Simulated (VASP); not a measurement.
# CdS (F-43m) in VASP: notebook

CdS is run at these levels: PBEsol; tasks: elastic constants.

Program: VASP 6.6.1. These are calculated values, not measurements. Logs are shortened: lines on timing, memory, paths and dates and some standing lists are left out, and cuts for length are marked.

### Step 1. The cell of the first run

It takes space group F-43m (No. 216, cubic). The conventional cell has a = 5.766 Å, b = 5.766 Å, c = 5.766 Å, α = 90.00°, β = 90.00°, γ = 90.00°. Within 3.3 Å of Cd (site symmetry -43m) lie 4 S at 2.50 Å. S (site symmetry -43m) has 4 Cd at 2.50 Å within 3.3 Å.

### Step 2. Elastic constants, PBEsol

INCAR reads:

```
SYSTEM = CdS
PREC = Accurate
ENCUT = 600
EDIFF = 1E-8
ISMEAR = 0
SIGMA = 0.01
LREAL = .FALSE.
LASPH = .TRUE.
NELM = 100
ALGO = Normal
ISIF = 3
LWAVE = .FALSE.
LCHARG = .FALSE.
GGA = PS
IBRION = 6
NFREE = 2
POTIM = 0.015
NSW = 1
```

KPOINTS reads:

```
regular mesh
0
G
  6 6 6
  0 0 0
```

POSCAR reads:

```
CdS
1.0
    0.0000000000      2.8830542212      2.8830542212
    2.8830542212      0.0000000000      2.8830542212
    2.8830542212      2.8830542212      0.0000000000
Cd S
1 1
Direct
    0.0000000000      0.0000000000      0.0000000000
    0.7500000000      0.7500000000      0.7500000000
```

Potentials or basis: VASP PAW PBE potentials, release 64 (Cd, S).

Launch:

```console
$ cat potpaw_PBE.64/Cd/POTCAR potpaw_PBE.64/S/POTCAR > POTCAR
$ mpirun -np 1 vasp_std > vasp.out
```

OUTCAR:

```text
SYSTEM = CdS
   PREC = Accurate
   ENCUT = 600
   EDIFF = 1E-8
   ISMEAR = 0
   LREAL = .FALSE.
   LASPH = .TRUE.
   NELM = 100
   ISIF = 3
   GGA = PS
   IBRION = 6
   NFREE = 2
   POTIM = 0.015
   NSW = 1

 ion  position               nearest neighbor table
   1  0.000  0.000  0.000-   2 2.50   2 2.50   2 2.50   2 2.50
   2  0.750  0.750  0.750-   1 2.50   1 2.50   1 2.50   1 2.50

  LATTYP: Found a face centered cubic cell.
 ALAT       =     5.7661084424

  Lattice vectors:

 A1 = (   0.0000000000,   2.8830542212,   2.8830542212)
 A2 = (   2.8830542212,   0.0000000000,   2.8830542212)
 A3 = (   2.8830542212,   2.8830542212,   0.0000000000)

Analysis of symmetry for initial positions (statically):
=====================================================================
 Subroutine PRICEL returns:
 Original cell was already a primitive cell.

 Routine SETGRP: Setting up the symmetry group for a
 face centered cubic supercell.

 Subroutine GETGRP returns: Found 24 space group operations
 (whereof 24 operations were pure point group operations)
 out of a pool of 48 trial point group operations.

The static configuration has the point symmetry T_d .

Analysis of symmetry for dynamics (positions and initial velocities):
=====================================================================
 Subroutine PRICEL returns:
 Original cell was already a primitive cell.

 Routine SETGRP: Setting up the symmetry group for a
 face centered cubic supercell.

 Subroutine GETGRP returns: Found 24 space group operations
 (whereof 24 operations were pure point group operations)
 out of a pool of 48 trial point group operations.

The dynamic configuration has the point symmetry T_d .

 Subroutine INISYM returns: Found 24 space group operations
 (whereof 24 operations are pure point group operations),
 and found     1 'primitive' translations

----------------------------------------------------------------------------------------

                                     Primitive cell

  volume of cell :      47.9279

  direct lattice vectors                    reciprocal lattice vectors
     0.000000000  2.883054221  2.883054221    -0.173427193  0.173427193  0.173427193
     2.883054221  0.000000000  2.883054221     0.173427193 -0.173427193  0.173427193
     2.883054221  2.883054221  0.000000000     0.173427193  0.173427193 -0.173427193

  length of vectors
     4.077254381  4.077254381  4.077254381     0.300384709  0.300384709  0.300384709

  position of ions in fractional coordinates (direct lattice)
     0.000000000  0.000000000  0.000000000
     0.750000000  0.750000000  0.750000000

  ion indices of the primitive-cell ions
   primitive index   ion index
                 1           1
                 2           2

----------------------------------------------------------------------------------------

 KPOINTS: regular mesh

Automatic generation of k-mesh.
 Grid dimensions read from file:
 generate k-points for:    6    6    6

 Generating k-lattice:

  Cartesian coordinates                     Fractional coordinates (reciprocal lattice)
    -0.028904532  0.028904532  0.028904532     0.166666667  0.000000000  0.000000000
[... 103 lines left out ...]

  FORCE on cell =-STRESS in cart. coord.  units (eV):
  Direction    XX          YY          ZZ          XY          YZ          ZX
  --------------------------------------------------------------------------------------
  -------------------------------------------------------------------------------------
  Total        0.7226942      0.7226942      0.7226942      0.0000000      0.0000000      0.0000000
  in kB       24.1588756     24.1588756     24.1588756      0.0000000      0.0000000      0.0000000
  external PRESSURE =      24.1588756 kB  Pullay stress =       0.0000000 kB
[... 89 lines left out ...]
  FREE ENERGIE OF THE ION-ELECTRON SYSTEM (eV)
  ---------------------------------------------------
  free  energy   TOTEN  =        -6.7839598894 eV

  energy  without entropy=       -6.7839598894  energy(sigma->0) =       -6.78395989

[... ionic steps 4 to 14 ...]

--------------------------------------- Ionic step       15  -------------------------------------------

 number of electron      18.0000000 magnetization

------------------------ aborting loop because EDIFF is reached ----------------------------------------
[... 67 lines left out ...]
--------------------------------------- Ionic step       17  -------------------------------------------

 number of electron      18.0000001 magnetization

 Free energy of the ion-electron system (eV)
  ---------------------------------------------------
  ext. energy  EPLUGINS =         0.00000000
  ---------------------------------------------------
  free energy    TOTEN  =        -6.79699020 eV

  energy without entropy =       -6.79699020  energy(sigma->0) =       -6.79699020

 E-fermi :   1.6208     XC(G=0):  -9.5408

 val. band max:        1.5229456252   @ k =   0.0000   0.0000   0.0000
 cond. band min:       2.5981450416   @ k =   0.0000   0.0000   0.0000
 fundamental gap:      1.0751994164
 Fermi energy:         1.6207832959

 k-point     1 :       0.0000    0.0000    0.0000
  band No.  band energies     occupation
      1     -11.0872      2.00000
      2      -6.3628      2.00000
      3      -6.3506      2.00000
      4      -6.3386      2.00000
      5      -5.8136      2.00000
      6      -5.8135      2.00000
      7       1.5155      2.00000
      8       1.5198      2.00000
      9       1.5229      2.00000
     10       2.5981      0.00000
     11       7.9463      0.00000
     12       7.9502      0.00000
     13       7.9552      0.00000
[... 354 lines left out ...]
  band No.  band energies     occupation
      1     -10.5776      2.00000
      2      -6.1927      2.00000
      3      -6.1422      2.00000
      4      -5.8575      2.00000
      5      -5.7636      2.00000
      6      -5.3884      2.00000
      7      -2.8658      2.00000
      8      -0.1276      2.00000
      9       0.3747      2.00000
     10       5.3899      0.00000
     11       7.4216      0.00000
     12       9.0410      0.00000
     13       9.1092      0.00000

 [... further k-points ...]

------------------------ aborting loop because EDIFF is reached ----------------------------------------

  FORCE on cell =-STRESS in cart. coord.  units (eV):
  Direction    XX          YY          ZZ          XY          YZ          ZX
  --------------------------------------------------------------------------------------
  -------------------------------------------------------------------------------------
  Total        0.7228461      0.7254224      0.7254224      0.0000000     -0.1192283      0.0000000
  in kB       24.1639532     24.2500771     24.2500771      0.0000000     -3.9856722      0.0000000
  external PRESSURE =      24.2213692 kB  Pullay stress =       0.0000000 kB
[... 17 lines left out ...]
  FREE ENERGIE OF THE ION-ELECTRON SYSTEM (eV)
  ---------------------------------------------------
  free  energy   TOTEN  =        -6.7969901999 eV

  energy  without entropy=       -6.7969901999  energy(sigma->0) =       -6.79699020

 INTERNAL STRAIN TENSORS FROM STRAINED CELLS
 ============================================

 INTERNAL STRAIN TENSOR FOR ION    1 for displacements in x,y,z  (eV/Angst):
          X           Y           Z          XY          YZ          ZX
  --------------------------------------------------------------------------------
  x     0.00000     0.00000    -0.00000     0.00000    -7.95885     0.00000
  y     0.00000     0.00000    -0.00000     0.00000     0.00000    -7.95910
  z     0.00000     0.00000    -0.00000    -7.95965     0.00000     0.00000

 INTERNAL STRAIN TENSORS FROM DISPLACED ATOMS
 ============================================

 INTERNAL STRAIN TENSOR FOR ION    1 for displacements in x,y,z  (eV/Angst):
          X           Y           Z          XY          YZ          ZX
  --------------------------------------------------------------------------------
  x     0.00000     0.00000     0.00000     0.00000    -7.95602     0.00000
  y     0.00000     0.00000     0.00000     0.00000     0.00000    -7.95602
  z     0.00000     0.00000     0.00000    -7.95602     0.00000     0.00000

 INTERNAL STRAIN TENSOR FOR ION    2 for displacements in x,y,z  (eV/Angst):
          X           Y           Z          XY          YZ          ZX
  --------------------------------------------------------------------------------
  x     0.00000     0.00000     0.00000     0.00000     7.95024     0.00000
  y     0.00000     0.00000     0.00000     0.00000     0.00000     7.95024
  z     0.00000     0.00000     0.00000     7.95024     0.00000     0.00000

 Eigenvectors and eigenvalues of the dynamical matrix
 ----------------------------------------------------

   1 f  =    7.472186 THz    46.949129 2PiTHz  249.245293 cm-1    30.902464 meV
             X         Y         Z           dx          dy          dz
      0.000000  0.000000  0.000000     0.000000    0.000000   -0.471288
      4.324581  4.324581  4.324581     0.000000    0.000000    0.881979
[... 21 lines left out ...]
   6 f/i=    0.001504 THz     0.009448 2PiTHz    0.050156 cm-1     0.006219 meV
             X         Y         Z           dx          dy          dz
      0.000000  0.000000  0.000000    -0.575650    0.499747    0.443585
      4.324581  4.324581  4.324581    -0.307600    0.267041    0.237031

--------------------------------------------------------------------------------------------------------

 ELASTIC MODULI CONTR FROM IONIC RELAXATION (kBar)
 Direction    XX          YY          ZZ          XY          YZ          ZX
 --------------------------------------------------------------------------------
 XX          -0.0000      0.0000      0.0000      0.0000      0.0000      0.0000
 YY           0.0000     -0.0000      0.0000      0.0000      0.0000      0.0000
 ZZ           0.0000      0.0000     -0.0000      0.0000      0.0000      0.0000
 XY           0.0000      0.0000      0.0000   -370.8790      0.0000      0.0000
 YZ           0.0000      0.0000      0.0000      0.0000   -370.8790      0.0000
 ZX           0.0000      0.0000      0.0000      0.0000      0.0000   -370.8790
 --------------------------------------------------------------------------------

 TOTAL ELASTIC MODULI (kBar)
 Direction    XX          YY          ZZ          XY          YZ          ZX
 --------------------------------------------------------------------------------
 XX         811.0357    644.6385    644.6385      0.0000      0.0000      0.0000
 YY         644.6385    811.0357    644.6385      0.0000      0.0000      0.0000
 ZZ         644.6385    644.6385    811.0357      0.0000      0.0000     -0.0000
 XY           0.0000      0.0000      0.0000    244.5253      0.0000      0.0000
 YZ           0.0000      0.0000      0.0000      0.0000    244.5253      0.0000
 ZX           0.0000      0.0000     -0.0000      0.0000      0.0000    244.5253
 --------------------------------------------------------------------------------
```

Wall time 8.6 min (1 thread of Intel Xeon 8259CL, shared host); peak memory 0.29 GiB.

What came out:

```
Elastic constants C11, C12, C44                         : 84, 67, 24 GPa
Voigt bulk modulus                                      : 72 GPa
Highest phonon frequency at Γ, LO-TO splitting left out : 249 cm⁻¹
```

Phonon frequencies in cm⁻¹ (negative: imaginary):
| q point | frequencies |
| --- | --- |
| (0.000, 0.000, 0.000) | 0 0 0 249 249 249 |

Elastic tensor in Voigt notation (GPa, in the Cartesian axes of the cell as first typed):
```
84 67 67  0  0  0
67 84 67  0  0  0
67 67 84  0  0  0
 0  0  0 24  0  0
 0  0  0  0 24  0
 0  0  0  0  0 24
```

Clamped-ion elastic tensor (GPa):
```
84 67 67  0  0  0
67 84 67  0  0  0
67 67 84  0  0  0
 0  0  0 62  0  0
 0  0  0  0 62  0
 0  0  0  0  0 62
```

Note on the elastic constants: the cell is under a pressure of 2.4 GPa, the mean of the first three numbers on the first "in kB" line of OUTCAR. By convention, VASP's IBRION = 6 tables give the curvature of the energy in logarithmic strain, while the moduli and stability follow from the slopes of stress against strain. In a stressed cell the two differ by the pressure in the nine constants of the upper-left block (C11, C12, …, C33). So 2.4 GPa was added to those nine, and the others, such as C44, are unchanged. That makes C11 84 GPa in place of 81, and the Voigt bulk modulus 72 GPa in place of 70. The table in the OUTCAR excerpt is as VASP printed it.

Caveat: the cell is under stress, which shifts elastic constants; the PAW data sets were made with another functional, which shifts forces and pressure a little.

### Step 3. Elastic constants, PBEsol

This run uses another cell than the first one, of 24.31 Å³/atom.

INCAR reads:

```
SYSTEM = CdS
  PREC = Accurate
  ENCUT = 600
  EDIFF = 1E-8
  ISMEAR = 0
  SIGMA = 0.01
  LREAL = .False.
  LASPH = .True.
  NELM = 80
  ALGO = Normal
  ISIF = 3
  LWAVE = .False.
  LCHARG = .False.
  GGA = PS
  IBRION = 6
  NFREE = 2
  POTIM = 0.015
  NSW = 1
```

KPOINTS reads:

```
regular mesh
0
Gamma
  6 6 6
  0 0 0
```

POSCAR reads:

```
CdS
1.0
    0.0000000000      2.8970028734      2.8970028734
    2.8970028734      0.0000000000      2.8970028734
    2.8970028734      2.8970028734      0.0000000000
Cd S
1 1
Direct
    0.0000000000      0.0000000000      0.0000000000
    0.7500000000      0.7500000000      0.7500000000
```

Potentials or basis: VASP PAW PBE potentials, release 64 (Cd, S).

Launch:

```console
$ cat potpaw_PBE.64/Cd/POTCAR potpaw_PBE.64/S/POTCAR > POTCAR
$ mpirun -np 1 vasp_std > vasp.out
```

OUTCAR:

```text
SYSTEM = CdS
   PREC = Accurate
   ENCUT = 600
   EDIFF = 1E-8
   ISMEAR = 0
   LREAL = .False.
   LASPH = .True.
   NELM = 80
   ISIF = 3
   GGA = PS
   IBRION = 6
   NFREE = 2
   POTIM = 0.015
   NSW = 1

 ion  position               nearest neighbor table
   1  0.000  0.000  0.000-   2 2.51   2 2.51   2 2.51   2 2.51
   2  0.750  0.750  0.750-   1 2.51   1 2.51   1 2.51   1 2.51
[... 825 lines left out ...]
             X         Y         Z           dx          dy          dz
      0.000000  0.000000  0.000000     0.000000    0.471065    0.000000
      4.345504  4.345504  4.345504     0.000000   -0.882099    0.000000
[... 21 lines left out ...]
   6 f/i=    0.000380 THz     0.002386 2PiTHz    0.012665 cm-1     0.001570 meV
             X         Y         Z           dx          dy          dz
      0.000000  0.000000  0.000000     0.000000    0.000000    0.882099
      4.345504  4.345504  4.345504     0.000000    0.000000    0.471065

--------------------------------------------------------------------------------------------------------

 ELASTIC MODULI CONTR FROM IONIC RELAXATION (kBar)
 Direction    XX          YY          ZZ          XY          YZ          ZX
 --------------------------------------------------------------------------------
 XX          -0.0000     -0.0000     -0.0000      0.0000      0.0000      0.0000
 YY          -0.0000     -0.0000     -0.0000      0.0000      0.0000     -0.0000
 ZZ          -0.0000     -0.0000     -0.0000      0.0000      0.0000      0.0000
 XY           0.0000      0.0000      0.0000   -329.2881      0.0000      0.0000
 YZ           0.0000      0.0000      0.0000      0.0000   -329.2881      0.0000
 ZX           0.0000     -0.0000      0.0000      0.0000      0.0000   -329.2881
 --------------------------------------------------------------------------------

 TOTAL ELASTIC MODULI (kBar)
 Direction    XX          YY          ZZ          XY          YZ          ZX
 --------------------------------------------------------------------------------
 XX         783.2853    605.2005    605.2005      0.0000      0.0000      0.0000
 YY         605.2005    783.2853    605.2005      0.0000      0.0000     -0.0000
 ZZ         605.2005    605.2005    783.2853      0.0000      0.0000      0.0000
 XY           0.0000      0.0000      0.0000    252.8229      0.0000      0.0000
 YZ           0.0000      0.0000      0.0000      0.0000    252.8229      0.0000
 ZX           0.0000     -0.0000      0.0000      0.0000      0.0000    252.8229
 --------------------------------------------------------------------------------
```

Wall time 8.4 min (1 thread of Intel Xeon 8259CL, shared host); peak memory 0.28 GiB.

Results:

```yaml
Elastic_constants_C11_C12_C44: 80, 62, 25 GPa
Voigt_bulk_modulus: 68 GPa
Highest_phonon_frequency_at_Γ_LO-TO_splitting_left_out: 243 cm⁻¹
```

Phonon frequencies in cm⁻¹ (negative: imaginary):
```tsv
q point	frequencies
(0.000, 0.000, 0.000)	0 0 0 243 243 243
```

Elastic tensor in Voigt notation (GPa, in the Cartesian axes of the cell as first typed):
```
80 62 62  0  0  0
62 80 62  0  0  0
62 62 80  0  0  0
 0  0  0 25  0  0
 0  0  0  0 25  0
 0  0  0  0  0 25
```

Clamped-ion elastic tensor (GPa):
```
80 62 62  0  0  0
62 80 62  0  0  0
62 62 80  0  0  0
 0  0  0 58  0  0
 0  0  0  0 58  0
 0  0  0  0  0 58
```

Note on the elastic constants: here the cell is under a pressure of 1.4 GPa, so 1.4 GPa was added to the nine constants of the upper-left block (C11, C12, …, C33). That makes C11 80 GPa in place of 78, and the Voigt bulk modulus 68 GPa in place of 66. The table in the OUTCAR excerpt is as VASP printed it.

Caveat: the cell is under stress, which shifts elastic constants; the PAW data sets were made with another functional, which shifts forces and pressure a little.
